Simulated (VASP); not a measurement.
A run of VASP 6.6.1:

File INCAR:

```
SYSTEM = TePb
PREC     = Accurate       ! precision mode
ENCUT    = 500            ! plane-wave cutoff, eV
EDIFF    = 1E-6           ! SCF threshold, eV
ISMEAR   = 0              ! smearing method
SIGMA    = 0.01           ! smearing width, eV
LREAL    = .False.        ! projectors in reciprocal space
LASPH    = .True.         ! aspherical terms in the spheres
NELM     = 120            ! most SCF steps
ALGO     = Normal         ! electronic algorithm
ISIF     = 2              ! what is computed and relaxed
LWAVE    = .False.        ! write WAVECAR
LCHARG   = .False.        ! write CHGCAR
GGA      = PE             ! functional
NBANDS   = 17             ! bands
GGA_COMPAT= .False.
```

The input KPOINTS:

```
regular mesh
0
Gamma
  6 6 6
  0 0 0
```

The input POSCAR:

```
TePb
1.0
    0.0000000000      3.2678555452      3.2678555452
    3.2678555452      0.0000000000      3.2678555452
    3.2678555452      3.2678555452      0.0000000000
Te Pb
1 1
Direct
    0.5000000000      0.5000000000      0.5000000000
    0.0000000000      0.0000000000      0.0000000000
```

Potentials or basis: VASP PAW PBE potentials, release 64 (Te, Pb_d).

The run is started by

```sh
$ cat potpaw_PBE.64/Te/POTCAR potpaw_PBE.64/Pb_d/POTCAR > POTCAR
$ mpirun -np 1 vasp_std > vasp.out
```

Hardware: 1 thread of Intel Xeon 8259CL (shared host).

Question: Estimate the wall time of this run.

Answer: Wall time 32 s on 1 thread of Intel Xeon 8259CL, on a shared host, peak memory 0.2 GiB. Counts: scf iterations 12, k points 16.
